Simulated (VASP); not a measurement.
# BiTe (R-3m) in VASP: notebook

Runs on BiTe. Level: PBE. Tasks: single point.

Everything below comes from runs of VASP 6.6.1. Logs are shortened: lines on timing, memory, paths and dates and some standing lists are left out, and cuts for length are marked.

## Step 1: The cell of the first run

The structure is trigonal, space group R-3m (No. 166). The conventional cell has a = 4.845 Å, b = 4.845 Å, c = 9.355 Å, α = 90.00°, β = 90.00°, γ = 120.00°. Bi (site symmetry -3m) has 6 Te at 3.20 Å and 6 Bi at 4.19 Å within 4.2 Å. Within 4.2 Å of Te (site symmetry -3m) lie 6 Bi at 3.20 Å and 6 Te at 4.19 Å.

## Step 2: Single point, PBE (strain -0.0600 x Voigt [0, 0, 1, 0, 0, 0])

The input, INCAR:

```
SYSTEM = BiTe
  PREC = Accurate
  ENCUT = 520
  EDIFF = 1E-6
  ISMEAR = 0
  SIGMA = 0.15
  LREAL = .FALSE.
  LASPH = .TRUE.
  NELM = 80
  ALGO = Normal
  ISIF = 2
  LWAVE = .FALSE.
  LCHARG = .TRUE.
  GGA = PE
  LELF = .TRUE.
  LVHAR = .TRUE.
  NBANDS = 18
```

The input, KPOINTS:

```
regular mesh
0
G
  12 12 12
  0 0 0
```

The input, POSCAR:

```
BiTe
1.0
    2.4227077728      1.3987509848      3.1182544372
   -2.4227077728      1.3987509848      3.1182544372
    0.0000000000     -2.7975019696      3.1182544372
Bi Te
1 1
Direct
    0.5000000000      0.5000000000      0.5000000000
    0.0000000000      0.0000000000      0.0000000000
```

Potentials or basis: VASP PAW PBE potentials, release 64 (Bi_d, Te).

On the command line:

```
cat potpaw_PBE.64/Bi_d/POTCAR potpaw_PBE.64/Te/POTCAR > POTCAR
mpirun -np 1 vasp_std > vasp.out
```

OUTCAR:

```text
SYSTEM = BiTe
   PREC = Accurate
   ENCUT = 520
   EDIFF = 1E-6
   ISMEAR = 0
   LREAL = .FALSE.
   LASPH = .TRUE.
   NELM = 80
   ISIF = 2
   GGA = PE

 ion  position               nearest neighbor table
   1  0.500  0.500  0.500-   2 3.20   2 3.20   2 3.20   2 3.20   2 3.20   2 3.20
   2  0.000  0.000  0.000-   1 3.20   1 3.20   1 3.20   1 3.20   1 3.20   1 3.20

  LATTYP: Found a trigonal (rhomboedric) cell.
 ALAT       =     4.1892156790
 COS(alpha) =     0.3310916452

  Lattice vectors:

 A1 = (   2.4227077728,   1.3987509848,   3.1182544372)
 A2 = (  -2.4227077728,   1.3987509848,   3.1182544372)
 A3 = (   0.0000000000,  -2.7975019696,   3.1182544372)

Analysis of symmetry for initial positions (statically):
=====================================================================
 Subroutine PRICEL returns:
 Original cell was already a primitive cell.

 Routine SETGRP: Setting up the symmetry group for a
 trigonal (rhombohedral) supercell.

 Subroutine GETGRP returns: Found 12 space group operations
 (whereof 12 operations were pure point group operations)
 out of a pool of 12 trial point group operations.

The static configuration has the point symmetry D_3d.

Analysis of symmetry for dynamics (positions and initial velocities):
=====================================================================
 Subroutine PRICEL returns:
 Original cell was already a primitive cell.

 Routine SETGRP: Setting up the symmetry group for a
 trigonal (rhombohedral) supercell.

 Subroutine GETGRP returns: Found 12 space group operations
 (whereof 12 operations were pure point group operations)
 out of a pool of 12 trial point group operations.

The dynamic configuration has the point symmetry D_3d.

 Subroutine INISYM returns: Found 12 space group operations
 (whereof 12 operations are pure point group operations),
 and found     1 'primitive' translations

----------------------------------------------------------------------------------------

                                     Primitive cell

  volume of cell :      63.4022

  direct lattice vectors                    reciprocal lattice vectors
     2.422707773  1.398750985  3.118254437     0.206380648  0.119153923  0.106897413
    -2.422707773  1.398750985  3.118254437    -0.206380648  0.119153923  0.106897413
     0.000000000 -2.797501970  3.118254437     0.000000000 -0.238307845  0.106897413

  length of vectors
     4.189215679  4.189215679  4.189215679     0.261185157  0.261185157  0.261185157

  position of ions in fractional coordinates (direct lattice)
     0.500000000  0.500000000  0.500000000
     0.000000000  0.000000000  0.000000000

  ion indices of the primitive-cell ions
   primitive index   ion index
                 1           1
                 2           2

----------------------------------------------------------------------------------------

 KPOINTS: regular mesh

Automatic generation of k-mesh.
 Grid dimensions read from file:
 generate k-points for:   12   12   12

 Generating k-lattice:

  Cartesian coordinates                     Fractional coordinates (reciprocal lattice)
     0.017198387  0.009929494  0.008908118     0.083333333  0.000000000 -0.000000000
    -0.017198387  0.009929494  0.008908118     0.000000000  0.083333333 -0.000000000
     0.000000000 -0.019858987  0.008908118    -0.000000000 -0.000000000  0.083333333

  Length of vectors
     0.021765430  0.021765430  0.021765430

  Shift w.r.t. Gamma in fractional coordinates (k-lattice)
     0.000000000  0.000000000  0.000000000

 Subroutine IBZKPT returns following result:
 ===========================================

 Found    189 irreducible k-points:

 Following reciprocal coordinates:
            Coordinates               Weight
  0.000000  0.000000  0.000000      1.000000
  0.083333  0.000000 -0.000000      6.000000
  0.166667 -0.000000 -0.000000      6.000000
  0.250000  0.000000 -0.000000      6.000000
  0.333333  0.000000 -0.000000      6.000000
  0.416667  0.000000 -0.000000      6.000000
[... 16 lines left out ...]
  0.500000  0.166667 -0.000000     12.000000
 -0.416667  0.166667  0.000000     12.000000
 [... further k-points ...]
   k-points           NKPTS =    189   k-points in BZ     NKDIM =    189   number of bands    NBANDS=     18
   number of dos      NEDOS =    301   number of ions     NIONS =      2
   total plane-waves  NPLWV =  32768
   dimension x,y,z NGX =    32 NGY =   32 NGZ =   32
   dimension x,y,z NGXF=    64 NGYF=   64 NGZF=   64
   ions per type =               1   1
   NGX,Y,Z   is equivalent  to a cutoff of  12.70, 12.70, 12.70 a.u.
   NGXF,Y,Z  is equivalent  to a cutoff of  25.40, 25.40, 25.40 a.u.
 SYSTEM =  BiTe
   PREC   = accura    normal or accurate (medium, high low for compatibility)
   ISTART =      0    job   : 0-new  1-cont  2-samecut
   ICHARG =      2    charge: 1-file 2-atom 10-const
   ISPIN  =      1    spin polarized calculation?
   LNONCOLLINEAR =      F non collinear calculations
   LSORBIT =      F    spin-orbit coupling
   LASPH  =      T    aspherical Exc in radial PAW
   ENCUT  =  520.0 eV  38.22 Ry    6.18 a.u.   7.79  7.79  7.79*2*pi/ulx,y,z
   NELM   =     80;   NELMIN=  2; NELMDL= -5     # of ELM steps
   EDIFF  = 0.1E-05   stopping-criterion for ELM
   LREAL  =      F    real-space projection
[... 7 lines left out ...]
   TEBEG  =    0.0;   TEEND  =   0.0 temperature during run
   PSTRESS=    0.0 pullay stress
   NELECT =      21.0000    total number of electrons
   NUPDOWN=      -1.0000    fix difference up-down
   EMIN   =  10.00;   EMAX   =-10.00  energy-range for DOS
   EFERMI =   0.00;   METHOD = LEGACY
   ISMEAR =     0;   SIGMA  =   0.15  broadening in eV -4-tet -1-fermi 0-gaus
   EFERMI_NEDOS =   21; number of points for ismear=-14 and -15
   IALGO  =     38    algorithm
   IMIX   =      4    mixing-type and parameters
     AMIX     =   0.40;   BMIX     =  1.00
     AMIX_MAG =   1.60;   BMIX_MAG =  1.00
  volume/ion in A,a.u.               =      31.70       213.93
  Fermi-wavevector in a.u.,A,eV,Ry     =   1.132696  2.140484 17.456263  1.282999
  Thomas-Fermi vector in A             =   2.269397
   LORBIT       =      0    0 simple, 1 ext, 2 COOP (PROOUT), +10 PAW based schemes
   GGA     = PE    functional components
   LHFCALC =     F    Hartree Fock is set to
   AEXX    =    0.0000 exact exchange contribution
   IVDW    =     0    specifies the selected vdW correction
   LEPSILON=     F    determine dielectric tensor
   LRPA    =     F    only Hartree local field effects (RPA)
 non-spin polarized calculation
 Gauss-broadening in eV      SIGMA  =   0.15
  energy-cutoff  :      520.00
  volume of cell :       63.40
 maximum number of plane-waves:      1734
   NGX = 15   NGY = 15   NGZ = 15

 number of electron      21.0000009 magnetization

 Free energy of the ion-electron system (eV)
  ---------------------------------------------------
  ext. energy  EPLUGINS =         0.00000000
  ---------------------------------------------------
  free energy    TOTEN  =        -7.15455985 eV

  energy without entropy =       -7.14224648  energy(sigma->0) =       -7.14840316

 E-fermi :   7.3824     XC(G=0):  -9.7742

 val. band max:        7.3791408533   @ k =   0.4167   0.4167   0.2500
 cond. band min:       7.3833345168   @ k =   0.5000   0.5000   0.3333
 fundamental gap:      0.0041936635
 Fermi energy:         7.3824197593

 k-point     1 :       0.0000    0.0000    0.0000
  band No.  band energies     occupation
      1     -15.8618      2.00000
      2     -15.8618      2.00000
      3     -15.8488      2.00000
      4     -15.8488      2.00000
      5     -15.8267      2.00000
      6      -6.4464      2.00000
[... 10 lines left out ...]
     17      14.5708      0.00000
     18      14.5708      0.00000

 k-point     2 :       0.0833    0.0000   -0.0000
  band No.  band energies     occupation
      1     -15.8616      2.00000
      2     -15.8615      2.00000
      3     -15.8493      2.00000
      4     -15.8481      2.00000
      5     -15.8266      2.00000
      6      -6.3834      2.00000
[... 10 lines left out ...]
     17      14.5526      0.00000
     18      14.8433      0.00000

 k-point     3 :       0.1667   -0.0000   -0.0000
  band No.  band energies     occupation
      1     -15.8612      2.00000
      2     -15.8610      2.00000
      3     -15.8509      2.00000
      4     -15.8461      2.00000
      5     -15.8264      2.00000
      6      -6.1953      2.00000
[... 10 lines left out ...]
     17      15.2723      0.00000
     18      15.6897      0.00000

 k-point     4 :       0.2500    0.0000   -0.0000
  band No.  band energies     occupation
      1     -15.8609      2.00000
      2     -15.8609      2.00000
      3     -15.8528      2.00000
      4     -15.8432      2.00000
      5     -15.8256      2.00000
      6      -5.8850      2.00000
[... 10 lines left out ...]
     17      16.0391      0.00000
     18      16.7280      0.00000

 k-point     5 :       0.3333    0.0000   -0.0000
  band No.  band energies     occupation
      1     -15.8611      2.00000
      2     -15.8610      2.00000
      3     -15.8543      2.00000
      4     -15.8407      2.00000
      5     -15.8241      2.00000
      6      -5.4580      2.00000
[... 10 lines left out ...]
     17      16.3508      0.00000
     18      16.7470      0.00000

 k-point     6 :       0.4167    0.0000   -0.0000
  band No.  band energies     occupation
      1     -15.8614      2.00000
      2     -15.8613      2.00000
      3     -15.8550      2.00000
      4     -15.8392      2.00000
      5     -15.8225      2.00000
      6      -4.9251      2.00000
[... 307 lines left out ...]
 k-point    21 :       0.3333    0.1667   -0.0000
  band No.  band energies     occupation
      1     -15.8649      2.00000
      2     -15.8593      2.00000
      3     -15.8521      2.00000
      4     -15.8381      2.00000
      5     -15.8251      2.00000
      6      -5.5019      2.00000
[... 10 lines left out ...]
     17      15.7388      0.00000
     18      16.7120      0.00000

 k-point    22 :       0.4167    0.1667   -0.0000
  band No.  band energies     occupation
      1     -15.8653      2.00000
      2     -15.8598      2.00000
      3     -15.8525      2.00000
      4     -15.8368      2.00000
      5     -15.8234      2.00000
      6      -5.0535      2.00000
[... 10 lines left out ...]
     17      16.7456      0.00000
     18      17.3560      0.00000

 k-point    23 :       0.5000    0.1667   -0.0000
  band No.  band energies     occupation
      1     -15.8649      2.00000
      2     -15.8605      2.00000
      3     -15.8526      2.00000
      4     -15.8367      2.00000
      5     -15.8226      2.00000
      6      -4.5273      2.00000
[... 10 lines left out ...]
     17      17.1413      0.00000
     18      18.0191      0.00000

 k-point    24 :      -0.4167    0.1667    0.0000
  band No.  band energies     occupation
      1     -15.8636      2.00000
      2     -15.8611      2.00000
      3     -15.8524      2.00000
      4     -15.8375      2.00000
      5     -15.8232      2.00000
      6      -4.4106      2.00000
[... 10 lines left out ...]
     17      16.3325      0.00000
     18      17.8394      0.00000

 [... further k-points ...]

------------------------ aborting loop because EDIFF is reached ----------------------------------------

  FORCE on cell =-STRESS in cart. coord.  units (eV):
  Direction    XX          YY          ZZ          XY          YZ          ZX
  --------------------------------------------------------------------------------------
  -------------------------------------------------------------------------------------
  Total        0.9562017      0.9562017      1.1037191      0.0000000      0.0000000     -0.0000000
  in kB       24.1632796     24.1632796     27.8910532      0.0000000      0.0000000     -0.0000000
  external PRESSURE =      25.4058708 kB  Pullay stress =       0.0000000 kB

 VOLUME and BASIS-vectors are now :
 -----------------------------------------------------------------------------
  energy-cutoff  :      520.00
  volume of cell :       63.40
      direct lattice vectors                 reciprocal lattice vectors
     2.422707773  1.398750985  3.118254437     0.206380648  0.119153923  0.106897413
    -2.422707773  1.398750985  3.118254437    -0.206380648  0.119153923  0.106897413
     0.000000000 -2.797501970  3.118254437     0.000000000 -0.238307845  0.106897413

 POSITION                                       TOTAL-FORCE (eV/Angst)
 -----------------------------------------------------------------------------------
      0.00000      0.00000      4.67738         0.000000      0.000000      0.000000
      0.00000      0.00000      0.00000        -0.000000     -0.000000     -0.000000
 -----------------------------------------------------------------------------------
    total drift:                               -0.000000      0.000000     -0.000000

  FREE ENERGIE OF THE ION-ELECTRON SYSTEM (eV)
  ---------------------------------------------------
  free  energy   TOTEN  =        -7.1545598492 eV

  energy  without entropy=       -7.1422464792  energy(sigma->0) =       -7.14840316
```

Run time: 52 s. Hardware: 1 thread of Intel Xeon 6975P-C (Granite Rapids), shared host; peak memory 0.34 GiB.

Results:

* Free energy: -7.1546 eV
* Pressure: 2.5 GPa
* Band gap on the k mesh: zero (an odd number of electrons rules out a gap without spin polarisation)

Stress tensor (GPa, compression positive):
```
2.42 0.00 0.00
0.00 2.42 0.00
0.00 0.00 2.79
```

Caveat: the cell differs from its parent crystal (strain -0.0600 x Voigt [0, 0, 1, 0, 0, 0]); spin-orbit coupling is left out, which moves the levels of the heavy elements; an odd number of electrons without spin polarisation forces a metal; a magnetic or distorted state may lie lower.

## Step 3: Single point, PBE (strain -0.0450 x Voigt [0, 0, 1, 0, 0, 0])

The input, INCAR:

```
ALGO     = Normal         # electronic algorithm
EDIFF    = 1E-6           # SCF threshold, eV
ENCUT    = 520            # plane-wave cutoff, eV
GGA      = PE             # functional
ISIF     = 2              # what is computed and relaxed
ISMEAR   = 0              # smearing method
LASPH    = True           # aspherical terms in the spheres
LCHARG   = False          # write CHGCAR
LREAL    = False          # projectors in reciprocal space
LWAVE    = False          # write WAVECAR
NBANDS   = 18             # bands
NELM     = 100            # most SCF steps
PREC     = Accurate       # precision mode
SIGMA    = 0.15           # smearing width, eV
```

The input, KPOINTS:

```
k-points
0
Gamma
  12 12 12
```

The input, POSCAR:

```
BiTe
1.0
    2.4227077728      1.3987509848      3.1680138165
   -2.4227077728      1.3987509848      3.1680138165
    0.0000000000     -2.7975019696      3.1680138165
Bi Te
1 1
Direct
    0.5000000000      0.5000000000      0.5000000000
    0.0000000000      0.0000000000      0.0000000000
```

Potentials or basis: VASP PAW PBE potentials, release 64 (Bi_d, Te).

On the command line:

```
cat potpaw_PBE.64/Bi_d/POTCAR potpaw_PBE.64/Te/POTCAR > POTCAR
mpirun -np 1 vasp_std > vasp.out
```

OUTCAR:

```text
EDIFF = 1E-6
   ENCUT = 520
   GGA = PE
   ISIF = 2
   ISMEAR = 0
   LASPH = True
   LREAL = False
   NELM = 100
   PREC = Accurate

 ion  position               nearest neighbor table
   1  0.500  0.500  0.500-   2 3.21   2 3.21   2 3.21   2 3.21   2 3.21   2 3.21
   2  0.000  0.000  0.000-   1 3.21   1 3.21   1 3.21   1 3.21   1 3.21   1 3.21

  LATTYP: Found a trigonal (rhomboedric) cell.
 ALAT       =     4.2263848395
 COS(alpha) =     0.3428054075

  Lattice vectors:

[... 691 lines left out ...]
------------------------ aborting loop because EDIFF is reached ----------------------------------------

  FORCE on cell =-STRESS in cart. coord.  units (eV):
  Direction    XX          YY          ZZ          XY          YZ          ZX
  --------------------------------------------------------------------------------------
  -------------------------------------------------------------------------------------
  Total        0.6882325      0.6882325      0.8110766      0.0000000      0.0000000      0.0000000
  in kB       17.1185124     17.1185124     20.1740316      0.0000000      0.0000000      0.0000000
  external PRESSURE =      18.1370188 kB  Pullay stress =       0.0000000 kB

 VOLUME and BASIS-vectors are now :
 -----------------------------------------------------------------------------
  energy-cutoff  :      520.00
  volume of cell :       64.41
      direct lattice vectors                 reciprocal lattice vectors
     2.422707773  1.398750985  3.168013816     0.206380648  0.119153923  0.105218396
    -2.422707773  1.398750985  3.168013816    -0.206380648  0.119153923  0.105218396
     0.000000000 -2.797501970  3.168013816     0.000000000 -0.238307845  0.105218396

 POSITION                                       TOTAL-FORCE (eV/Angst)
 -----------------------------------------------------------------------------------
      0.00000      0.00000      4.75202        -0.000000     -0.000000     -0.000000
      0.00000      0.00000      0.00000         0.000000      0.000000      0.000000
 -----------------------------------------------------------------------------------
    total drift:                               -0.000000      0.000000     -0.000000

  FREE ENERGIE OF THE ION-ELECTRON SYSTEM (eV)
  ---------------------------------------------------
  free  energy   TOTEN  =        -7.1700347981 eV

  energy  without entropy=       -7.1573379219  energy(sigma->0) =       -7.16368636
```

OSZICAR:

```text
N       E                     dE             d eps       ncg     rms          rms(c)
DAV:   1     0.159561406911E+03    0.15956E+03   -0.99741E+03  6820   0.114E+03
DAV:   2     0.514539056745E+01   -0.15442E+03   -0.15035E+03  7196   0.313E+02
DAV:   3    -0.685976119643E+01   -0.12005E+02   -0.11885E+02  8350   0.898E+01
DAV:   4    -0.719659065646E+01   -0.33683E+00   -0.33641E+00  8610   0.158E+01
DAV:   5    -0.720853347560E+01   -0.11943E-01   -0.11942E-01  9268   0.281E+00    0.607E+00
DAV:   6    -0.716684888525E+01    0.41685E-01   -0.13280E-01  9810   0.220E+00    0.378E+00
DAV:   7    -0.717019161436E+01   -0.33427E-02   -0.36033E-02  8374   0.954E-01    0.681E-01
DAV:   8    -0.716991270603E+01    0.27891E-03   -0.56932E-03  8454   0.510E-01    0.155E-01
DAV:   9    -0.717003629707E+01   -0.12359E-03   -0.51836E-04  7876   0.141E-01    0.536E-02
DAV:  10    -0.717003600713E+01    0.28993E-06   -0.24696E-05  9182   0.289E-02    0.280E-02
DAV:  11    -0.717003482624E+01    0.11809E-05   -0.12766E-05  8622   0.276E-02    0.563E-03
DAV:  12    -0.717003479811E+01    0.28132E-07   -0.27059E-06  6462   0.136E-02
   1 F= -.71700348E+01 E0= -.71636864E+01  d E =-.126969E-01
```

Wall time 60 s (1 thread of Intel Xeon 6975P-C (Granite Rapids), shared host); peak memory 0.34 GiB.

Results:

```
Free energy            : -7.1700 eV
Pressure               : 1.8 GPa
Band gap on the k mesh : zero (an odd number of electrons rules out a gap without spin polarisation)
```

Stress tensor (GPa, compression positive):
```
1.71 0.00 0.00
0.00 1.71 0.00
0.00 0.00 2.02
```

Levels at points of the mesh, in eV from the Fermi level:
```tsv
k point	band 6	band 7	band 8	band 9	band 10	band 11	band 12	band 13	band 14	band 15
(0.00, 0.00, 0.00)	-13.74	-8.17	-3.08	-3.08	-1.48	1.98	2.79	2.79	3.87	3.87
(0.50, 0.00, 0.00)	-11.73	-11.50	-1.86	-1.86	-1.01	-0.81	-0.59	0.63	6.57	6.62
(0.50, 0.50, 0.00)	-11.78	-9.96	-5.84	-4.79	-3.19	2.41	3.05	3.73	4.71	8.12
(0.50, 0.50, 0.50)	-11.25	-10.93	-2.54	-2.54	-2.43	-1.79	-1.49	-1.49	8.42	8.99
```

Caveat: the cell differs from its parent crystal (strain -0.0450 x Voigt [0, 0, 1, 0, 0, 0]); spin-orbit coupling is left out, which moves the levels of the heavy elements; an odd number of electrons without spin polarisation forces a metal; a magnetic or distorted state may lie lower.
